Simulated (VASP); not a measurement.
# SiW3 (Fmmm) in VASP: single point with r2SCAN

Aim: the single point of SiW3 with r2SCAN.

Everything below comes from runs of VASP 6.6.1. Logs are shortened: lines on timing, memory, paths and dates and some standing lists are left out, and cuts for length are marked.

### 1 The cell of the first run

Symmetry: Fmmm, No. 69, orthorhombic system. Conventional cell: a = 5.178 Å, b = 7.195 Å, c = 7.451 Å, α = 90.00°, β = 90.00°, γ = 90.00°. Within 3.4 Å of Si (site symmetry mmm) lie 6 W at 2.59 Å. Within 3.4 Å of W (site symmetry 2/m) lie 4 W at 2.59 Å and 2 Si at 2.59 Å. W (site symmetry mmm) has 2 Si at 2.59 Å and 4 W at 2.59 Å within 3.4 Å.

### 2 Single point, r2SCAN (strain +0.0350 x Voigt [0, 0, 0, 1, 0, 0])

File POSCAR:

```
SiW3
1.0
   -2.5891531054      2.6344632847      2.6344632847
    2.5891531054     -2.5438429261      2.5438429261
    2.5891531054      2.5438429261     -2.5438429261
Si W
1 3
Direct
    0.0000000000      0.0000000000      0.0000000000
    0.5000000000      0.5000000000      0.0000000000
    0.5000000000      0.0000000000      0.5000000000
    0.0000000000      0.5000000000      0.5000000000
```

File INCAR.step1:

```
PREC     = Accurate       # precision mode
ENCUT    = 520            # plane-wave cutoff, eV
ISMEAR   = 0              # smearing method
SIGMA    = 0.15           # smearing width, eV
LREAL    = False          # projectors in reciprocal space
LASPH    = True           # aspherical terms in the spheres
NELM     = 100            # most SCF steps
NBANDS   = 31             # bands
GGA      = PE             # functional
ALGO     = Normal         # electronic algorithm
EDIFF    = 1E-4           # SCF threshold, eV
LWAVE    = True           # write WAVECAR
LCHARG   = False          # write CHGCAR
KPAR     = 4
```

File INCAR.step2:

```
PREC     = Accurate       # precision mode
ENCUT    = 520            # plane-wave cutoff, eV
EDIFF    = 1E-7           # SCF threshold, eV
ISMEAR   = 0              # smearing method
SIGMA    = 0.15           # smearing width, eV
LREAL    = False          # projectors in reciprocal space
LASPH    = True           # aspherical terms in the spheres
NELM     = 100            # most SCF steps
ALGO     = Normal         # electronic algorithm
ISIF     = 2              # what is computed and relaxed
LWAVE    = False          # write WAVECAR
LCHARG   = False          # write CHGCAR
METAGGA  = R2SCAN         # meta-GGA
LMIXTAU  = True         
NBANDS   = 31             # bands
ISTART   = 1            
KPAR     = 4
```

File KPOINTS:

```
Automatic mesh
0
Gamma
  14 14 14
```

Potentials or basis: VASP PAW PBE potentials, release 64 (Si, W_sv).

Launch:

```
cat potpaw_PBE.64/Si/POTCAR potpaw_PBE.64/W_sv/POTCAR > POTCAR
cp INCAR.step1 INCAR
mpirun -np 4 vasp_std > vasp.out
cp INCAR.step2 INCAR
mpirun -np 4 vasp_std > vasp.out
```

OUTCAR:

```text
PREC = Accurate
   ENCUT = 520
   EDIFF = 1E-7
   ISMEAR = 0
   LREAL = False
   LASPH = True
   NELM = 100
   ISIF = 2
   METAGGA = R2SCAN
   ISTART = 1

 ion  position               nearest neighbor table
   1  0.000  0.000  0.000-   4 2.59   4 2.59   2 2.59   3 2.59   3 2.59   2 2.59
   2  0.500  0.500  0.000-   3 2.59   3 2.59   4 2.59   1 2.59   4 2.59   1 2.59
   3  0.500  0.000  0.500-   2 2.59   2 2.59   4 2.59   1 2.59   1 2.59   4 2.59
   4  0.000  0.500  0.500-   1 2.59   1 2.59   3 2.59   2 2.59   2 2.59   3 2.59

  LATTYP: Found a face centered orthorhombic cell.
 ALAT       =     5.1783062108
 B/A-ratio  =     1.3894648251
 C/A-ratio  =     1.4389622997

  Lattice vectors:

 A1 = (   0.0000000000,   5.1783062108,   0.0906203586)
 A2 = (   2.5891531054,   2.6344632847,   2.6344632847)
 A3 = (   2.5891531054,   2.5438429261,  -2.5438429261)

Analysis of symmetry for initial positions (statically):
=====================================================================
 Subroutine PRICEL returns:
 Original cell was already a primitive cell.

 Routine SETGRP: Setting up the symmetry group for a
 face centered orthorhombic supercell.

 Subroutine GETGRP returns: Found  8 space group operations
 (whereof  8 operations were pure point group operations)
 out of a pool of  8 trial point group operations.

The static configuration has the point symmetry D_2h.

Analysis of symmetry for dynamics (positions and initial velocities):
=====================================================================
 Subroutine PRICEL returns:
 Original cell was already a primitive cell.

 Routine SETGRP: Setting up the symmetry group for a
 face centered orthorhombic supercell.

 Subroutine GETGRP returns: Found  8 space group operations
 (whereof  8 operations were pure point group operations)
 out of a pool of  8 trial point group operations.

The dynamic configuration has the point symmetry D_2h.

 Subroutine INISYM returns: Found  8 space group operations
 (whereof  8 operations are pure point group operations),
 and found     1 'primitive' translations

----------------------------------------------------------------------------------------

                                     Primitive cell

  volume of cell :      69.4065

  direct lattice vectors                    reciprocal lattice vectors
    -2.589153105  2.634463285  2.634463285     0.000000000  0.189791979  0.189791979
     2.589153105 -2.543842926  2.543842926     0.193113338 -0.003380519  0.193172498
     2.589153105  2.543842926 -2.543842926     0.193113338  0.193172498 -0.003380519

  length of vectors
     4.537015252  4.432379436  4.432379436     0.268406391  0.273166256  0.273166256

  position of ions in fractional coordinates (direct lattice)
     0.000000000  0.000000000  0.000000000
     0.500000000  0.500000000  0.000000000
     0.500000000  0.000000000  0.500000000
     0.000000000  0.500000000  0.500000000

  ion indices of the primitive-cell ions
   primitive index   ion index
                 1           1
                 2           2
                 3           3
                 4           4

----------------------------------------------------------------------------------------

 KPOINTS: Automatic mesh

Automatic generation of k-mesh.
 Grid dimensions read from file:
 generate k-points for:   14   14   14

 Generating k-lattice:

  Cartesian coordinates                     Fractional coordinates (reciprocal lattice)
     0.000000000  0.013556570  0.013556570     0.071428571  0.000000000  0.000000000
     0.013793810 -0.000241466  0.013798036     0.000000000  0.071428571  0.000000000
     0.013793810  0.013798036 -0.000241466    -0.000000000 -0.000000000  0.071428571

  Length of vectors
     0.019171885  0.019511875  0.019511875

  Shift w.r.t. Gamma in fractional coordinates (k-lattice)
     0.000000000  0.000000000  0.000000000

 Subroutine IBZKPT returns following result:
 ===========================================

 Found    428 irreducible k-points:

 Following reciprocal coordinates:
            Coordinates               Weight
  0.000000  0.000000  0.000000      1.000000
  0.071429  0.000000  0.000000      2.000000
  0.142857  0.000000  0.000000      2.000000
  0.214286  0.000000  0.000000      2.000000
  0.285714  0.000000  0.000000      2.000000
  0.357143  0.000000  0.000000      2.000000
[... 16 lines left out ...]
 -0.071429  0.142857 -0.000000      4.000000
  0.000000  0.214286  0.000000      8.000000
 [... further k-points ...]
   k-points           NKPTS =    428   k-points in BZ     NKDIM =    428   number of bands    NBANDS=     31
   number of dos      NEDOS =    301   number of ions     NIONS =      4
   total plane-waves  NPLWV =  46656
   dimension x,y,z NGX =    36 NGY =   36 NGZ =   36
   dimension x,y,z NGXF=    72 NGYF=   72 NGZF=   72
   ions per type =               1   3
   NGX,Y,Z   is equivalent  to a cutoff of  13.19, 13.50, 13.50 a.u.
   NGXF,Y,Z  is equivalent  to a cutoff of  26.38, 27.01, 27.01 a.u.
 SYSTEM =  unknown system
   PREC   = accura    normal or accurate (medium, high low for compatibility)
   ISTART =      1    job   : 0-new  1-cont  2-samecut
   ICHARG =      0    charge: 1-file 2-atom 10-const
   ISPIN  =      1    spin polarized calculation?
   LNONCOLLINEAR =      F non collinear calculations
   LSORBIT =      F    spin-orbit coupling
   LASPH  =      T    aspherical Exc in radial PAW
   ENCUT  =  520.0 eV  38.22 Ry    6.18 a.u.   8.44  8.24  8.24*2*pi/ulx,y,z
   NELM   =    100;   NELMIN=  2; NELMDL=  0     # of ELM steps
   EDIFF  = 0.1E-06   stopping-criterion for ELM
   LREAL  =      F    real-space projection
   EDIFFG = 0.1E-05   stopping-criterion for IOM
   NSW    =      0    number of steps for IOM
   IBRION =     -1    ionic relax: 0-MD 1-quasi-New 2-CG
   NFREE  =      0    steps in history (QN), initial steepest desc. (CG)
   ISIF   =      2    stress and relaxation
   ISYM   =      2    0-nonsym 1-usesym 2-fastsym
   POTIM  = 0.5000    time-step for ionic-motion
   TEBEG  =    0.0;   TEEND  =   0.0 temperature during run
   PSTRESS=    0.0 pullay stress
   NELECT =      46.0000    total number of electrons
   NUPDOWN=      -1.0000    fix difference up-down
   EMIN   =  10.00;   EMAX   =-10.00  energy-range for DOS
   EFERMI =   0.00;   METHOD = LEGACY
   ISMEAR =     0;   SIGMA  =   0.15  broadening in eV -4-tet -1-fermi 0-gaus
   EFERMI_NEDOS =   21; number of points for ismear=-14 and -15
   IALGO  =     38    algorithm
   IMIX   =      4    mixing-type and parameters
     AMIX     =   0.40;   BMIX     =  1.00
     AMIX_MAG =   1.60;   BMIX_MAG =  1.00
  volume/ion in A,a.u.               =      17.35       117.09
  Fermi-wavevector in a.u.,A,eV,Ry     =   1.427340  2.697281 27.719136  2.037299
  Thomas-Fermi vector in A             =   2.547520
   LORBIT       =      0    0 simple, 1 ext, 2 COOP (PROOUT), +10 PAW based schemes
   METAGGA = R2SCAN    functional components
   LHFCALC =     F    Hartree Fock is set to
   AEXX    =    0.0000 exact exchange contribution
   IVDW    =     0    specifies the selected vdW correction
   LEPSILON=     F    determine dielectric tensor
   LRPA    =     F    only Hartree local field effects (RPA)
 non-spin polarized calculation
 Gauss-broadening in eV      SIGMA  =   0.15
  energy-cutoff  :      520.00
  volume of cell :       69.41
 maximum number of plane-waves:      1894
 NGX is ok and might be reduce to    36

 number of electron      46.0000003 magnetization

 Free energy of the ion-electron system (eV)
  ---------------------------------------------------
  ext. energy  EPLUGINS =         0.00000000
  ---------------------------------------------------
  free energy    TOTEN  =      -156.98214170 eV

  energy without entropy =     -156.92934286  energy(sigma->0) =     -156.95574228

 E-fermi :   9.2520     XC(G=0): -13.3583

 val. band max:        9.2512385384   @ k =   0.3571  -0.4286   0.3571
 cond. band min:       9.2525080206   @ k =  -0.4286   0.3571   0.1429
 fundamental gap:      0.0012694821
 Fermi energy:         9.2519501163

 k-point     1 :       0.0000    0.0000    0.0000
  band No.  band energies     occupation
      1     -66.6731      2.00000
      2     -66.4802      2.00000
      3     -66.4698      2.00000
      4     -30.8873      2.00000
      5     -30.8777      2.00000
      6     -30.8646      2.00000
[... 23 lines left out ...]
     30      13.3355      0.00000
     31      14.6940      0.00000

 k-point     2 :       0.0714    0.0000    0.0000
  band No.  band energies     occupation
      1     -66.6708      2.00000
      2     -66.4824      2.00000
      3     -66.4699      2.00000
      4     -30.8780      2.00000
      5     -30.8701      2.00000
      6     -30.8472      2.00000
[... 23 lines left out ...]
     30      13.2551      0.00000
     31      14.5469      0.00000

 k-point     3 :       0.1429    0.0000    0.0000
  band No.  band energies     occupation
      1     -66.6642      2.00000
      2     -66.4891      2.00000
      3     -66.4700      2.00000
      4     -30.8787      2.00000
      5     -30.8192      2.00000
      6     -30.7960      2.00000
[... 23 lines left out ...]
     30      13.0449      0.00000
     31      14.0783      0.00000

 k-point     4 :       0.2143    0.0000    0.0000
  band No.  band energies     occupation
      1     -66.6536      2.00000
      2     -66.4996      2.00000
      3     -66.4702      2.00000
      4     -30.8798      2.00000
      5     -30.7365      2.00000
      6     -30.7133      2.00000
[... 23 lines left out ...]
     30      12.8533      0.00000
     31      13.3264      0.00000

 k-point     5 :       0.2857    0.0000    0.0000
  band No.  band energies     occupation
      1     -66.6398      2.00000
      2     -66.5134      2.00000
      3     -66.4704      2.00000
      4     -30.8809      2.00000
      5     -30.6258      2.00000
      6     -30.6033      2.00000
[... 23 lines left out ...]
     30      12.6802      0.00000
     31      12.8449      0.00000
[... 542 lines left out ...]
     30      12.4939      0.00000
     31      13.3385      0.00000

 k-point    22 :       0.4286    0.1429   -0.0000
  band No.  band energies     occupation
      1     -66.5949      2.00000
      2     -66.5569      2.00000
      3     -66.4722      2.00000
      4     -30.8161      2.00000
      5     -30.3814      2.00000
      6     -30.3524      2.00000
[... 23 lines left out ...]
     30      12.4651      0.00000
     31      13.3803      0.00000

 k-point    23 :      -0.0714    0.1429   -0.0000
  band No.  band energies     occupation
      1     -66.6666      2.00000
      2     -66.4802      2.00000
      3     -66.4764      2.00000
      4     -30.8696      2.00000
      5     -30.8491      2.00000
      6     -30.8090      2.00000
[... 23 lines left out ...]
     30      13.1119      0.00000
     31      14.0428      0.00000

 k-point    24 :       0.0000    0.2143    0.0000
  band No.  band energies     occupation
      1     -66.6543      2.00000
      2     -66.4922      2.00000
      3     -66.4768      2.00000
      4     -30.8789      2.00000
      5     -30.7299      2.00000
      6     -30.7215      2.00000
[... 23 lines left out ...]
     30      12.8135      0.00000
     31      13.4189      0.00000

 [... further k-points ...]
[... 5 lines left out ...]
  --------------------------------------------------------------------------------------
  -------------------------------------------------------------------------------------
  Total        0.3179076      0.2864925      0.2864925      0.0000000      1.5190441      0.0000000
  in kB        7.3385689      6.6133834      6.6133834      0.0000000     35.0655617      0.0000000
  external PRESSURE =       6.8551119 kB  Pullay stress =       0.0000000 kB

 VOLUME and BASIS-vectors are now :
 -----------------------------------------------------------------------------
  energy-cutoff  :      520.00
  volume of cell :       69.41
      direct lattice vectors                 reciprocal lattice vectors
    -2.589153105  2.634463285  2.634463285     0.000000000  0.189791979  0.189791979
     2.589153105 -2.543842926  2.543842926     0.193113338 -0.003380519  0.193172498
     2.589153105  2.543842926 -2.543842926     0.193113338  0.193172498 -0.003380519

 POSITION                                       TOTAL-FORCE (eV/Angst)
 -----------------------------------------------------------------------------------
      0.00000      0.00000      0.00000        -0.000000      0.000000      0.000000
      0.00000      0.04531      2.58915         0.000000      0.000000     -0.000000
      0.00000      2.58915      0.04531        -0.000000     -0.000000     -0.000000
      2.58915      0.00000      0.00000        -0.000000      0.000000      0.000000
 -----------------------------------------------------------------------------------
    total drift:                                0.000000      0.000000     -0.000000

  FREE ENERGIE OF THE ION-ELECTRON SYSTEM (eV)
  ---------------------------------------------------
  free  energy   TOTEN  =      -156.9821417025 eV

  energy  without entropy=     -156.9293428610  energy(sigma->0) =     -156.95574228
```

Run time: 29 min. Hardware: 4 MPI ranks of Oxide Virtual Turin-like, shared host; peak memory 0.75 GiB.

What came out:

```
Free energy            : -156.9821 eV
Pressure               : 0.7 GPa
Band gap on the k mesh : zero (bands 23 and 24 overlap by 1.93 eV)
```

Caveat: the cell differs from its parent crystal (strain +0.0350 x Voigt [0, 0, 0, 1, 0, 0]); the PAW data sets were made with another functional, which shifts forces and pressure a little; spin-orbit coupling is left out, which moves the levels of the heavy elements.
